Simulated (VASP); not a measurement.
A run of VASP 6.6.1:

INCAR

```
PREC = Accurate
ENCUT = 500
EDIFF = 1E-6
ISMEAR = 0
SIGMA = 0.15
LREAL = False
LASPH = True
NELM = 120
ALGO = Normal
ISIF = 2
LWAVE = False
LCHARG = False
GGA = PS
NBANDS = 17
GGA_COMPAT = False
```

KPOINTS

```
Automatic mesh
0
Gamma
  18 18 10
```

Contents of POSCAR:

```
Pt
1.0
    2.7251897179      0.0000000000      0.0000000000
   -1.3625948590      2.3600835258      0.0000000000
    0.0000000000      0.0000000000      4.7854000000
Pt
2
Direct
    0.6666666667      0.3333333333      0.7500000000
    0.3333333333      0.6666666667      0.2500000000
```

Potentials or basis: VASP PAW PBE potentials, release 64 (Pt).

Command:

```sh
$ cat potpaw_PBE.64/Pt/POTCAR > POTCAR
$ mpirun -np 1 vasp_std > vasp.out
```

Hardware: 1 thread of Intel Xeon 8481C, with other jobs on the host.

Q: How long does it take, and how much memory?

A: Run time: 73 s on 1 thread of Intel Xeon 8481C, on a shared host, peak memory 0.21 GiB. Counts: scf iterations 12, k points 222.
